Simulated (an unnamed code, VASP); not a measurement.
# AlO5 in VASP and in the unnamed code

```
Al O
1.0
     5.21828    0.00000    0.00000
     0.00000    5.21828    0.00000
     0.00000    0.00000    3.31777
Al O
1 5
Direct
  0.50000 0.50000 0.50000
  0.15004 0.15004 0.00000
  0.84996 0.84996 0.00000
  0.84996 0.15004 0.00000
  0.15004 0.84996 0.00000
  0.50000 0.50000 0.00000
```

Alike in both runs: functional PBE; k mesh 4 × 4 × 5; occupations gaussian, width 0.2 eV; no spin polarisation.

The unnamed code relaxed the structure, and its values are those at the end. VASP's run is a single point on that final structure, the one shown.

|  | VASP | unnamed code |
| --- | --- | --- |
| version | VASP 6.6.1 | unnamed code |
| potentials or method | VASP PAW PBE potentials, release 64 (Al, O_h) | scalar-relativistic, plane waves, PAW |
| plane-wave cutoff (eV) | 1340 | 420 |
| valence electrons in the cell | 33 | 33 |

|  | VASP | unnamed code | unnamed code less VASP |
| --- | --- | --- | --- |
| gap on the k mesh at the Fermi level (eV) | none | none | - |
| pressure (GPa) | 0.1 | 0.2 | +0.11 |
| rms of the force components (eV/Å) | 0.016 | 0.003 | -0.0131 |

A gap of «none» marks a metal or a gap that the smearing closes.

The k mesh is coarse, so the values compare programs but aren't converged.

Run times:

- unnamed code: 18 s of wall time on 1 thread of an Arm Neoverse V1, started by `dft run input.yaml --threads 1 --pin off --max-ram 2560MiB --backend cpu --events-out ev --progress --plain --runs-dir out`.

Each run was timed once on a shared host, so it is rough. The unnamed code's time covers its whole relaxation, of 8 steps. The unnamed code was a development build.
